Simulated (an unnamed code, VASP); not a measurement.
## One calculation of Sb, two programs

The input POSCAR:

```
Sb
1.0
   -1.5972865120      1.5972865120      2.7476259243
    1.5972865120     -1.5972865120      2.7476259243
    1.5972865120      1.5972865120     -2.7476259243
Sb
1
Direct
    0.0000000000      0.0000000000      0.0000000000
```

INCAR.step1

```
PREC = Accurate
ENCUT = 520
EDIFF = 1E-5
ISMEAR = -1
SIGMA = 0.05
LREAL = F
LASPH = T
NELM = 80
ALGO = Normal
ISIF = 2
LWAVE = T
LCHARG = F
GGA = PE
NBANDS = 8
```

INCAR.step2

```
PREC = Accurate
ENCUT = 520
EDIFF = 1E-6
ISMEAR = -1
SIGMA = 0.05
LREAL = F
LASPH = T
NELM = 80
ALGO = Normal
ISIF = 2
LWAVE = F
LCHARG = F
GGA = PE
LHFCALC = T
AEXX = 0.25
PRECFOCK = Normal
ISTART = 1
NBANDS = 8
```

File KPOINTS:

```
regular mesh
0
Gamma
  8 8 8
```

The input input:

```
crystal:
  lattice:
    - [-1.597286512, 1.597286512, 2.7476259243]
    - [1.597286512, -1.597286512, 2.7476259243]
    - [1.597286512, 1.597286512, -2.7476259243]
  atoms:
    - { symbol: Sb, position: [0.0, 0.0, 0.0] }
hamiltonian:
  xc: pbe0
  pseudopotentials: { kind: paw }
kpoints:
  mp_grid: { grid: [8, 8, 8] }
scf:
  occupations: { method: fermi_dirac, width: 0.05 }
output:
  forces: true
  stress: true
  eigenvalues: true
```

Alike in both runs: task single point; functional PBE0; k mesh 8 × 8 × 8; occupations fermi-dirac, width 0.05 eV; no spin polarisation.

|  | VASP | unnamed code |
| --- | --- | --- |
| version | VASP 6.6.1 | unnamed code |
| potentials or method | VASP PAW PBE potentials, release 64 (Sb) | unnamed-code PAW |
| plane-wave cutoff (eV) | 520 | 420 |
| valence electrons in the cell | 5 | 15 |

The unnamed code gave:

* gap on the k mesh at the Fermi level (eV): none
* pressure (GPa): -3.1
* traceless stress, the component that is largest in VASP (GPa): 1.03

Q: What did VASP give for the same quantities?

A: gap on the k mesh at the Fermi level (eV): none; pressure (GPa): -4.1; traceless stress, the component that is largest in VASP (GPa): 1.25.

A gap of «none» marks a metal or a gap that the smearing closes. VASP's potentials hold 5 valence electrons a cell and the unnamed code's 15, so a difference there can come from the potentials and not from the codes.

Spin-orbit coupling is off throughout.

Run times:

|  | VASP | unnamed code |
| --- | --- | --- |
| wall time | not given | 32 s |
| run on | 1 core | 2 threads |
| processor | Intel Xeon Platinum 8259CL (Skylake/Cascade Lake) | AMD EPYC 7R13 (Zen 3) |
| GPUs | none | 1 NVIDIA H100 GPU |
| launch command | `mpirun -np 1 vasp_std > vasp.out` | not recorded |

Each time is that of a single run on a shared host, so it is rough. A time includes anything else that the run computed. The unnamed code was a development build. These times show the scale of the cost.
